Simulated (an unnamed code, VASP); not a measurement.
# One calculation of Ca4Au, two programs

```xyz
5
Lattice="-3.5760 3.5760 3.5760 3.5760 -3.5760 3.5760 3.5760 3.5760 -3.5760" Properties=species:S:1:pos:R:3 pbc="T T T"
Ca    1.7923   -1.7923    1.7923
Ca    1.7837    1.7837    1.7837
Ca    1.7923    1.7923   -1.7923
Ca   -1.7923    1.7923    1.7923
Au    0.0000    0.0000    0.0000
```

Change from the starting cell: species swapped into the GeF4 type (I-43m, No. 217).

Alike in both runs: functional PBE; k mesh 4 × 4 × 4; occupations gaussian, width 0.1 eV; no spin polarisation.

The unnamed code relaxed the structure, and its values are those at the end. VASP's run is a single point on that final structure, the one shown.

|  | VASP | unnamed code |
| --- | --- | --- |
| version | VASP 6.6.1 | unnamed code |
| potentials or method | VASP PAW PBE potentials, release 64 (Ca_sv, Au) | scalar-relativistic, plane waves, PAW |
| plane-wave cutoff (eV) | 520 | 420 |
| valence electrons in the cell | 51 | 59 |

|  | VASP | unnamed code | unnamed code less VASP |
| --- | --- | --- | --- |
| gap on the k mesh at the Fermi level (eV) | none | none | - |
| pressure (GPa) | 0.1 | 0.1 | -0.01 |
| rms of the force components (eV/Å) | 0.006 | 0.006 | -0.0001 |

A gap of «none» marks a metal or a gap that the smearing closes. VASP's potentials hold 51 valence electrons a cell and the unnamed code's 59, so a difference there can come from the potentials and not from the codes.

Neither program's run includes spin-orbit coupling.

Time and hardware:

|  | unnamed code | VASP |
| --- | --- | --- |
| wall time | 22 s | not given |
| run on | 1 thread | 1 core |
| processor | Arm Neoverse V2 | Intel Xeon 8259CL |
| launch command | `dft run input.yaml --threads 1 --pin off --max-ram 2560MiB --backend cpu --events-out ev --progress --plain --runs-dir out` | `mpirun -np 1 vasp_std > vasp.out` |

Each time is that of a single run on a shared host, so it is rough. The unnamed code's time covers its whole relaxation, of 7 steps. The unnamed code was a development build.
